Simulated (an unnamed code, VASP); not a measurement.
Given: the input of a run of VASP 6.6.1 on Cu2O.

File POSCAR:

```
Cu2O
1.0
    4.2314085345      0.0000000000      0.0000000000
    0.0000000000      4.2314085345      0.0000000000
    0.0000000000      0.0000000000      4.2314085345
Cu O
4 2
Direct
    0.7500000000      0.2500000000      0.7500000000
    0.7500000000      0.7500000000      0.2500000000
    0.2500000000      0.7500000000      0.7500000000
    0.2500000000      0.2500000000      0.2500000000
    0.5000000000      0.5000000000      0.5000000000
    0.0000000000      0.0000000000      0.0000000000
```

Contents of INCAR.step1:

```
PREC = Accurate
ENCUT = 660
ISMEAR = -1
SIGMA = 0.05
LREAL = F
LASPH = T
NELM = 120
NBANDS = 37
GGA = PE
ALGO = Normal
EDIFF = 1E-5
LWAVE = T
LCHARG = F
GGA_COMPAT = F
```

Contents of INCAR.step2:

```
PREC = Accurate
ENCUT = 660
EDIFF = 1E-6
ISMEAR = -1
SIGMA = 0.05
LREAL = F
LASPH = T
NELM = 120
ALGO = Normal
ISIF = 2
LWAVE = F
LCHARG = F
METAGGA = R2SCAN
LMIXTAU = T
LUSE_VDW = T
IVDW_NL = 2
BPARAM = 11.95
CPARAM = 0.0093
NBANDS = 37
ISTART = 1
GGA_COMPAT = F
```

The input KPOINTS:

```
regular mesh
0
Gamma
  6 6 6
```

Potentials or basis: VASP PAW PBE potentials, release 64 (Cu, O).

The run is started by

```sh
$ cat potpaw_PBE.64/Cu/POTCAR potpaw_PBE.64/O/POTCAR > POTCAR
$ cp INCAR.step1 INCAR
$ mpirun -np 1 vasp_std > vasp.out
$ cp INCAR.step2 INCAR
$ mpirun -np 1 vasp_std > vasp.out
```

Set up the same calculation for the unnamed code. Potentials there: unnamed-code PAW.

As run (the cutoff follows the program's own potentials):

The input input.yaml:

```yaml
crystal:
  lattice:
    - [4.2314085345, 0.0, 0.0]
    - [0.0, 4.2314085345, 0.0]
    - [0.0, 0.0, 4.2314085345]
  atoms:
    - { symbol: Cu, position: [0.75, 0.25, 0.75] }
    - { symbol: Cu, position: [0.75, 0.75, 0.25] }
    - { symbol: Cu, position: [0.25, 0.75, 0.75] }
    - { symbol: Cu, position: [0.25, 0.25, 0.25] }
    - { symbol: O, position: [0.5, 0.5, 0.5] }
    - { symbol: O, position: [0.0, 0.0, 0.0] }
hamiltonian:
  xc: r2scan
  pseudopotentials: { kind: paw }
  dispersion: rvv10
kpoints:
  mp_grid: { grid: [6, 6, 6] }
scf:
  occupations: { method: fermi_dirac, width: 0.05 }
output:
  forces: true
  stress: true
  eigenvalues: true
```

Potentials or basis: unnamed-code PAW.

Run with:

```sh
$ dft run input.yaml --threads 2 --pin off --max-ram 5120MiB --backend cpu --events-out ev --progress --plain --runs-dir out
```

Both were run:

|  | VASP | unnamed code | unnamed code less VASP |
| --- | --- | --- | --- |
| gap on the k mesh at the Fermi level (eV) | 0.80 | 0.81 | +0.005 |
| least direct gap on the mesh (eV) | 0.80 | 0.81 | +0.005 |
| pressure (GPa) | 0.8 | -0.2 | -1.01 |

VASP's potentials were made for PBE, not for r2SCAN. VASP's potentials hold 56 valence electrons a cell and the unnamed code's 88, so a difference there can come from the potentials and not from the codes.

Run times:

|  | VASP | unnamed code |
| --- | --- | --- |
| wall time | not given | 8 s |
| run on | 1 core | 2 threads |
| processor | AMD EPYC 7R13 | Arm Neoverse V1 |
| launch command | `mpirun -np 1 vasp_std > vasp.out` | `dft run input.yaml --threads 2 --pin off --max-ram 5120MiB --backend cpu --events-out ev --progress --plain --runs-dir out` |

Each run was timed once on a host shared with other jobs, which can slow it. A run may also have computed things that aren't shown. The unnamed code was a development build. These times show the scale of the cost.
